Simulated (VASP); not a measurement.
# Sn (I4_1/amd) in VASP: notebook

Sn is run at these levels: r2SCAN; tasks: single point.

Everything below comes from runs of VASP 6.6.1. Logs are shortened: lines on timing, memory, paths and dates and some standing lists are left out, and cuts for length are marked.

**1. The cell of the first run**

Symmetry: I4_1/amd, No. 141, tetragonal system. The conventional cell has a = 4.452 Å, b = 4.452 Å, c = 6.686 Å, α = 90.00°, β = 90.00°, γ = 90.00°. Sn (site symmetry -4m2) has 4 Sn at 2.78 Å within 3.7 Å.

**2. Single point, r2SCAN (strain -0.030 along x and y, +0.030 along z)**

Input file POSCAR:

```
Sn
1.0
    0.0000000000      3.1482320000      3.3429680000
    3.1482320000      0.0000000000      3.3429680000
    3.1482320000      3.1482320000      0.0000000000
Sn
2
Direct
    0.5000000000      0.5000000000      0.5000000000
    0.7500000000      0.7500000000      0.7500000000
```

Input file INCAR.step1:

```
SYSTEM = Sn
PREC     = Accurate       ! precision mode
ENCUT    = 550            ! plane-wave cutoff, eV
ISMEAR   = 0              ! smearing method
SIGMA    = 0.15           ! smearing width, eV
LREAL    = .FALSE.        ! projectors in reciprocal space
LASPH    = .TRUE.         ! aspherical terms in the spheres
NELM     = 120            ! most SCF steps
NBANDS   = 21             ! bands
GGA      = PE             ! functional
ALGO     = Normal         ! electronic algorithm
EDIFF    = 1E-5           ! SCF threshold, eV
LWAVE    = .TRUE.         ! write WAVECAR
LCHARG   = .FALSE.        ! write CHGCAR
GGA_COMPAT= .FALSE.
```

Input file INCAR.step2:

```
SYSTEM = Sn
PREC     = Accurate       ! precision mode
ENCUT    = 550            ! plane-wave cutoff, eV
EDIFF    = 1E-6           ! SCF threshold, eV
ISMEAR   = 0              ! smearing method
SIGMA    = 0.15           ! smearing width, eV
LREAL    = .FALSE.        ! projectors in reciprocal space
LASPH    = .TRUE.         ! aspherical terms in the spheres
NELM     = 120            ! most SCF steps
ALGO     = Normal         ! electronic algorithm
ISIF     = 2              ! what is computed and relaxed
LWAVE    = .FALSE.        ! write WAVECAR
LCHARG   = .FALSE.        ! write CHGCAR
METAGGA  = R2SCAN         ! meta-GGA
LMIXTAU  = .TRUE.       
NBANDS   = 21             ! bands
ISTART   = 1            
GGA_COMPAT= .FALSE.
```

Input file KPOINTS:

```
Automatic mesh
0
G
  12 12 12
  0 0 0
```

Potentials or basis: VASP PAW PBE potentials, release 64 (Sn_d).

On the command line:

```console
> cat potpaw_PBE.64/Sn_d/POTCAR > POTCAR
> cp INCAR.step1 INCAR
> mpirun -np 1 vasp_std > vasp.out
> cp INCAR.step2 INCAR
> mpirun -np 1 vasp_std > vasp.out
```

OUTCAR:

```text
SYSTEM = Sn
   PREC = Accurate
   ENCUT = 550
   EDIFF = 1E-6
   ISMEAR = 0
   LREAL = .FALSE.
   LASPH = .TRUE.
   NELM = 120
   ISIF = 2
   METAGGA = R2SCAN
   ISTART = 1

 ion  position               nearest neighbor table
   1  0.500  0.500  0.500-   2 2.78   2 2.78   2 2.78   2 2.78
   2  0.750  0.750  0.750-   1 2.78   1 2.78   1 2.78   1 2.78

  LATTYP: Found a body centered tetragonal cell.
 ALAT       =     4.4522723919
 C/A-ratio  =     1.5016906899

  Lattice vectors:

 A1 = (  -3.1482320000,   0.0000000000,   3.3429680000)
 A2 = (   3.1482320000,   0.0000000000,   3.3429680000)
 A3 = (   0.0000000000,   3.1482320000,  -3.3429680000)

Analysis of symmetry for initial positions (statically):
=====================================================================
 Subroutine PRICEL returns:
 Original cell was already a primitive cell.

 Routine SETGRP: Setting up the symmetry group for a
 body centered tetragonal supercell.

 Subroutine GETGRP returns: Found 16 space group operations
 (whereof  8 operations were pure point group operations)
 out of a pool of 16 trial point group operations.

The static configuration has the point symmetry D_2d.
 The point group associated with its full space group is D_4h.

Analysis of symmetry for dynamics (positions and initial velocities):
=====================================================================
 Subroutine PRICEL returns:
 Original cell was already a primitive cell.

 Routine SETGRP: Setting up the symmetry group for a
 body centered tetragonal supercell.

 Subroutine GETGRP returns: Found 16 space group operations
 (whereof  8 operations were pure point group operations)
 out of a pool of 16 trial point group operations.

The dynamic configuration has the point symmetry D_2d.
 The point group associated with its full space group is D_4h.

 Subroutine INISYM returns: Found 16 space group operations
 (whereof  8 operations are pure point group operations),
 and found     1 'primitive' translations

----------------------------------------------------------------------------------------

                                     Primitive cell

  volume of cell :      66.2668

  direct lattice vectors                    reciprocal lattice vectors
     0.000000000  3.148232000  3.342968000    -0.158819299  0.158819299  0.149567690
     3.148232000  0.000000000  3.342968000     0.158819299 -0.158819299  0.149567690
     3.148232000  3.148232000  0.000000000     0.158819299  0.158819299 -0.149567690

[... 81 lines left out ...]
   ENCUT  =  550.0 eV  40.42 Ry    6.36 a.u.   8.78  8.78  8.51*2*pi/ulx,y,z
   NELM   =    120;   NELMIN=  2; NELMDL=  0     # of ELM steps
   EDIFF  = 0.1E-05   stopping-criterion for ELM
   LREAL  =      F    real-space projection
   EDIFFG = 0.1E-04   stopping-criterion for IOM
   NSW    =      0    number of steps for IOM
   IBRION =     -1    ionic relax: 0-MD 1-quasi-New 2-CG
   NFREE  =      0    steps in history (QN), initial steepest desc. (CG)
   ISIF   =      2    stress and relaxation
   ISYM   =      2    0-nonsym 1-usesym 2-fastsym
   POTIM  = 0.5000    time-step for ionic-motion
   TEBEG  =    0.0;   TEEND  =   0.0 temperature during run
   PSTRESS=    0.0 pullay stress
   NELECT =      28.0000    total number of electrons
   NUPDOWN=      -1.0000    fix difference up-down
   EMIN   =  10.00;   EMAX   =-10.00  energy-range for DOS
   EFERMI =   0.00;   METHOD = LEGACY
   ISMEAR =     0;   SIGMA  =   0.15  broadening in eV -4-tet -1-fermi 0-gaus
   EFERMI_NEDOS =   21; number of points for ismear=-14 and -15
   IALGO  =     38    algorithm
   IMIX   =      4    mixing-type and parameters
     AMIX     =   0.40;   BMIX     =  1.00
     AMIX_MAG =   1.60;   BMIX_MAG =  1.00
  volume/ion in A,a.u.               =      33.13       223.60
  Fermi-wavevector in a.u.,A,eV,Ry     =   1.228464  2.321460 20.532862  1.509123
  Thomas-Fermi vector in A             =   2.363388
   LORBIT       =      0    0 simple, 1 ext, 2 COOP (PROOUT), +10 PAW based schemes
   METAGGA = R2SCAN    functional components
   LHFCALC =     F    Hartree Fock is set to
   AEXX    =    0.0000 exact exchange contribution
   IVDW    =     0    specifies the selected vdW correction
   LEPSILON=     F    determine dielectric tensor
   LRPA    =     F    only Hartree local field effects (RPA)
 non-spin polarized calculation
 Gauss-broadening in eV      SIGMA  =   0.15
  energy-cutoff  :      550.00
  volume of cell :       66.27
 maximum number of plane-waves:      1966
   NGX = 17   NGY = 17   NGZ = 17

 number of electron      28.0000012 magnetization

 Free energy of the ion-electron system (eV)
  ---------------------------------------------------
  ext. energy  EPLUGINS =         0.00000000
  ---------------------------------------------------
  free energy    TOTEN  =       -49.43190951 eV

  energy without entropy =      -49.43094902  energy(sigma->0) =      -49.43142927

 E-fermi :   6.0180     XC(G=0):  -9.7418

 val. band max:        5.9378665100   @ k =  -0.0833   0.0833   0.0000
 cond. band min:       6.0693101989   @ k =   0.5000  -0.0000   0.0000
 fundamental gap:      0.1314436889
 Fermi energy:         6.0179706709

 k-point     1 :       0.0000    0.0000    0.0000
  band No.  band energies     occupation
      1     -16.5632      2.00000
      2     -16.5632      2.00000
      3     -16.5350      2.00000
      4     -16.4888      2.00000
      5     -16.4766      2.00000
      6     -16.1598      2.00000
[... 565 lines left out ...]
     20      14.1785      0.00000
     21      14.4253      0.00000

 [... further k-points ...]

------------------------ aborting loop because EDIFF is reached ----------------------------------------

  FORCE on cell =-STRESS in cart. coord.  units (eV):
  Direction    XX          YY          ZZ          XY          YZ          ZX
  --------------------------------------------------------------------------------------
  -------------------------------------------------------------------------------------
  Total        1.6819032      1.6819032      0.6862402      0.0000000     -0.0000000      0.0000000
  in kB       40.6645442     40.6645442     16.5917068      0.0000000     -0.0000000      0.0000000
  external PRESSURE =      32.6402650 kB  Pullay stress =       0.0000000 kB

 VOLUME and BASIS-vectors are now :
 -----------------------------------------------------------------------------
  energy-cutoff  :      550.00
  volume of cell :       66.27
      direct lattice vectors                 reciprocal lattice vectors
     0.000000000  3.148232000  3.342968000    -0.158819299  0.158819299  0.149567690
     3.148232000  0.000000000  3.342968000     0.158819299 -0.158819299  0.149567690
     3.148232000  3.148232000  0.000000000     0.158819299  0.158819299 -0.149567690

 POSITION                                       TOTAL-FORCE (eV/Angst)
 -----------------------------------------------------------------------------------
      3.14823      3.14823      3.34297         0.000000      0.000000      0.000000
      4.72235      4.72235      5.01445        -0.000000     -0.000000      0.000000
 -----------------------------------------------------------------------------------
    total drift:                                0.000000      0.000000      0.000000

  FREE ENERGIE OF THE ION-ELECTRON SYSTEM (eV)
  ---------------------------------------------------
  free  energy   TOTEN  =       -49.4319095084 eV

  energy  without entropy=      -49.4309490235  energy(sigma->0) =      -49.43142927
```

Run time: 17 min. Hardware: 1 thread of Oxide Virtual Turin-like, shared host; peak memory 0.31 GiB.

Results:

```yaml
Free_energy: -49.4319 eV
Pressure: 3.3 GPa
Band_gap_on_the_k_mesh: zero (filled and empty bands overlap)
```

Caveat: the cell differs from its parent crystal (strain -0.030 along x and y, +0.030 along z); the cell stands under pressure; the PAW data sets were made with another functional, which shifts forces and pressure a little; spin-orbit coupling is left out, which moves the levels of the heavy elements.

**3. Single point, r2SCAN (strain +0.000 along x and y, -0.030 along z)**

Input file POSCAR:

```
Sn
1.0
    0.0000000000      3.2456000000      3.1482320000
    3.2456000000      0.0000000000      3.1482320000
    3.2456000000      3.2456000000      0.0000000000
Sn
2
Direct
    0.5000000000      0.5000000000      0.5000000000
    0.7500000000      0.7500000000      0.7500000000
```

Input file INCAR.step1:

```
PREC     = Accurate       # precision mode
ENCUT    = 550            # plane-wave cutoff, eV
ISMEAR   = 0              # smearing method
SIGMA    = 0.15           # smearing width, eV
LREAL    = F              # projectors in reciprocal space
LASPH    = T              # aspherical terms in the spheres
NELM     = 120            # most SCF steps
NBANDS   = 21             # bands
GGA      = PE             # functional
ALGO     = Normal         # electronic algorithm
EDIFF    = 1E-5           # SCF threshold, eV
LWAVE    = T              # write WAVECAR
LCHARG   = F              # write CHGCAR
GGA_COMPAT= F
```

Input file INCAR.step2:

```
PREC     = Accurate       # precision mode
ENCUT    = 550            # plane-wave cutoff, eV
EDIFF    = 1E-6           # SCF threshold, eV
ISMEAR   = 0              # smearing method
SIGMA    = 0.15           # smearing width, eV
LREAL    = F              # projectors in reciprocal space
LASPH    = T              # aspherical terms in the spheres
NELM     = 120            # most SCF steps
ALGO     = Normal         # electronic algorithm
ISIF     = 2              # what is computed and relaxed
LWAVE    = F              # write WAVECAR
LCHARG   = F              # write CHGCAR
METAGGA  = R2SCAN         # meta-GGA
LMIXTAU  = T            
NBANDS   = 21             # bands
ISTART   = 1            
GGA_COMPAT= F
```

Input file KPOINTS:

```
Automatic mesh
0
Gamma
  12 12 12
```

Potentials or basis: VASP PAW PBE potentials, release 64 (Sn_d).

On the command line:

```console
> cat potpaw_PBE.64/Sn_d/POTCAR > POTCAR
> cp INCAR.step1 INCAR
> mpirun -np 1 vasp_std > vasp.out
> cp INCAR.step2 INCAR
> mpirun -np 1 vasp_std > vasp.out
```

It took 15 min on 1 thread of Oxide Virtual Turin-like, shared host; peak memory 0.31 GiB.

It converged, with:

| Item | Value |
| --- | --- |
| Free energy | -49.4480 eV |
| Pressure | 3.2 GPa |

Stress tensor (GPa, compression positive):
```
2.89 0.00 0.00
0.00 2.89 0.00
0.00 0.00 3.92
```

Levels at points of the mesh, in eV from the Fermi level:
```csv
k point,band 11,band 12,band 13,band 14,band 15,band 16,band 17,band 18
"(0.00, 0.00, 0.00)",-11.41,-0.21,-0.14,-0.14,0.08,2.06,2.20,2.20
"(0.50, 0.00, 0.00)",-9.63,-6.79,-1.50,-1.28,0.12,3.23,3.39,5.87
"(0.50, 0.50, 0.00)",-7.96,-7.96,-2.97,-2.97,0.67,0.67,8.30,8.30
"(0.50, 0.00, 0.50)",-8.08,-8.08,-2.79,-2.79,0.89,0.89,8.23,8.23
```

Caveat: the cell differs from its parent crystal (strain +0.000 along x and y, -0.030 along z); the cell stands under pressure; the PAW data sets were made with another functional, which shifts forces and pressure a little; spin-orbit coupling is left out, which moves the levels of the heavy elements.

**4. Single point, r2SCAN (strain +0.030 along x and y, +0.000 along z)**

Input file POSCAR:

```
Sn
1.0
    0.0000000000      3.3429680000      3.2456000000
    3.3429680000      0.0000000000      3.2456000000
    3.3429680000      3.3429680000      0.0000000000
Sn
2
Direct
    0.5000000000      0.5000000000      0.5000000000
    0.7500000000      0.7500000000      0.7500000000
```

Input file INCAR.step1:

```
SYSTEM = Sn
PREC     = Accurate       ! precision mode
ENCUT    = 550            ! plane-wave cutoff, eV
ISMEAR   = 0              ! smearing method
SIGMA    = 0.15           ! smearing width, eV
LREAL    = .False.        ! projectors in reciprocal space
LASPH    = .True.         ! aspherical terms in the spheres
NELM     = 120            ! most SCF steps
NBANDS   = 21             ! bands
GGA      = PE             ! functional
ALGO     = Normal         ! electronic algorithm
EDIFF    = 1E-5           ! SCF threshold, eV
LWAVE    = .True.         ! write WAVECAR
LCHARG   = .False.        ! write CHGCAR
GGA_COMPAT= .False.
```

Input file INCAR.step2:

```
SYSTEM = Sn
PREC     = Accurate       ! precision mode
ENCUT    = 550            ! plane-wave cutoff, eV
EDIFF    = 1E-6           ! SCF threshold, eV
ISMEAR   = 0              ! smearing method
SIGMA    = 0.15           ! smearing width, eV
LREAL    = .False.        ! projectors in reciprocal space
LASPH    = .True.         ! aspherical terms in the spheres
NELM     = 120            ! most SCF steps
ALGO     = Normal         ! electronic algorithm
ISIF     = 2              ! what is computed and relaxed
LWAVE    = .False.        ! write WAVECAR
LCHARG   = .True.         ! write CHGCAR
METAGGA  = R2SCAN         ! meta-GGA
LMIXTAU  = .True.       
LELF     = .True.         ! ELF
LVHAR    = .True.       
NBANDS   = 21             ! bands
ISTART   = 1            
GGA_COMPAT= .False.
```

Input file KPOINTS:

```
Automatic mesh
0
Gamma
  12 12 12
  0 0 0
```

On the command line:

```console
> cat potpaw_PBE.64/Sn_d/POTCAR > POTCAR
> cp INCAR.step1 INCAR
> mpirun -np 1 vasp_std > vasp.out
> cp INCAR.step2 INCAR
> mpirun -np 1 vasp_std > vasp.out
```

Wall time 14 min (1 thread of Oxide Virtual Turin-like, shared host); peak memory 0.33 GiB.

Results (log left out):

```
Free energy : -49.4869 eV
Pressure    : -1.0 GPa
```

Stress tensor (GPa, compression positive):
```
-1.36  0.00  0.00
 0.00 -1.36  0.00
 0.00  0.00 -0.38
```

Levels at points of the mesh, in eV from the Fermi level:
```csv
k point,band 12,band 13,band 14,band 15,band 16,band 17
"(0.00, 0.00, 0.00)",-0.79,-0.05,-0.05,0.14,2.14,2.27
"(0.50, 0.00, 0.00)",-6.36,-1.27,-1.07,0.01,3.29,3.42
"(0.50, 0.50, 0.00)",-7.58,-2.58,-2.58,0.86,0.86,7.80
"(0.50, 0.00, 0.50)",-7.68,-2.42,-2.42,1.05,1.05,7.72
```

Caveat: the cell differs from its parent crystal (strain +0.030 along x and y, +0.000 along z); the PAW data sets were made with another functional, which shifts forces and pressure a little; spin-orbit coupling is left out, which moves the levels of the heavy elements.

**5. The runs side by side**

| cell | pressure (GPa) |
| --- | --- |
| a = 4.592, b = 4.592, c = 4.452 Å, angles 61.0, 61.0, 58.0°, 2 atoms | 3.3 |
| a = 4.522, b = 4.522, c = 4.590 Å, angles 59.5, 59.5, 61.0°, 2 atoms | 3.2 |
| a = 4.659, b = 4.659, c = 4.728 Å, angles 59.5, 59.5, 61.0°, 2 atoms | -1.0 |

Alike in all rows: task single point; level r2SCAN; potentials or basis VASP PAW PBE potentials, release 64 (Sn_d); no spin polarisation; k mesh 12 × 12 × 12; cutoff (eV) 550; smearing gaussian 0.15 eV.

Caveats: the PAW data sets were made with another functional, which shifts forces and pressure a little; spin-orbit coupling is left out, which moves the levels of the heavy elements; the cell stands under pressure (at least some runs).

Total energies depend on the potentials used, so only differences within one code and one set of settings carry meaning.

The gap in the log of VASP goes by the Fermi energy; the results here count the filled bands.